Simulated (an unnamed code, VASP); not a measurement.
**Two plane-wave programs on SiO2**

INCAR

```
PREC = Accurate ; ENCUT = 600
EDIFF = 1E-6 ; ISMEAR = 0
SIGMA = 0.05 ; LREAL = F
LASPH = T ; NELM = 120
ALGO = Normal ; ISIF = 2
LWAVE = F ; LCHARG = T
GGA = CA ; LELF = T
LVHAR = T ; NBANDS = 25
GGA_COMPAT = F
```

File KPOINTS:

```
regular mesh
0
Gamma
  6 6 8
```

Contents of POSCAR:

```
SiO2
1.0
    4.1548619926      0.0000000000      0.0000000000
    0.0000000000      4.1548619926      0.0000000000
    0.0000000000      0.0000000000      2.6614337312
Si O
2 4
Direct
    0.5000000000      0.5000000000      0.5000000000
    0.0000000000      0.0000000000      0.0000000000
    0.6944352006      0.7223542988     -0.0435855301
    0.1944352006      0.8055647994      0.5000000000
    0.3055647994      0.3055647994      0.0000000000
    0.8055647994      0.1944352006      0.5000000000
```

Input for the unnamed code:

```yaml
crystal:
  lattice:
    - [4.1548619926, 0.0, 0.0]
    - [0.0, 4.1548619926, 0.0]
    - [0.0, 0.0, 2.6614337312]
  atoms:
    - { symbol: Si, position: [0.5, 0.5, 0.5] }
    - { symbol: Si, position: [0.0, 0.0, 0.0] }
    - { symbol: O, position: [0.6944352006, 0.7223542988, -0.0435855301] }
    - { symbol: O, position: [0.1944352006, 0.8055647994, 0.5] }
    - { symbol: O, position: [0.3055647994, 0.3055647994, 0.0] }
    - { symbol: O, position: [0.8055647994, 0.1944352006, 0.5] }
basis:
  ecutwfc: 420
kpoints:
  mp_grid: { grid: [6, 6, 8] }
hamiltonian:
  xc: lda
  pseudopotentials: { kind: paw, paw: { folder: soft_1 } }
scf:
  occupations: { method: gaussian, width: 0.05 }
output:
  forces: true
  stress: true
  eigenvalues: true
```

Alike in both runs: task single point; functional LDA; k mesh 6 × 6 × 8; occupations gaussian, width 0.05 eV; no spin polarisation.

```csv
,VASP,unnamed code
version,VASP 6.6.1,unnamed code
potentials or method,"VASP PAW LDA potentials, release 64 (Si, O), cutoff 600 eV","scalar-relativistic, plane waves, PAW"
valence electrons in the cell,32,32
```

|  | VASP | unnamed code | unnamed code less VASP |
| --- | --- | --- | --- |
| gap on the k mesh at the Fermi level (eV) | 5.56 | 5.56 | 0.000 |
| least direct gap on the mesh (eV) | 5.56 | 5.56 | 0.000 |
| pressure (GPa) | 0.8 | 0.1 | -0.63 |
| traceless stress, the component that is largest in VASP (GPa) | -2.12 | -1.87 | +0.251 |
| rms of the force components (eV/Å) | 0.869 | 0.865 | -0.0043 |

LDA's correlation is that of Perdew and Zunger in VASP and of Perdew and Wang (1992) in the unnamed code. Atom by atom the forces differ by 0.018 eV/Å (rms over components).

How long it took:

|  | unnamed code | VASP |
| --- | --- | --- |
| wall time | 19 s | not given |
| run on | 2 threads | 1 core |
| processor | Arm Neoverse N1 | Intel Xeon 8259CL |
| launch command | `dft run input.yaml --threads 2 --pin off --max-ram 4096MiB --backend cpu --events-out ev --progress --plain --runs-dir out` | `mpirun -np 1 vasp_std > vasp.out` |

Each time is that of a single run on a host shared with other jobs, which can slow it. A time includes anything else that the run computed. The unnamed code was a development build.
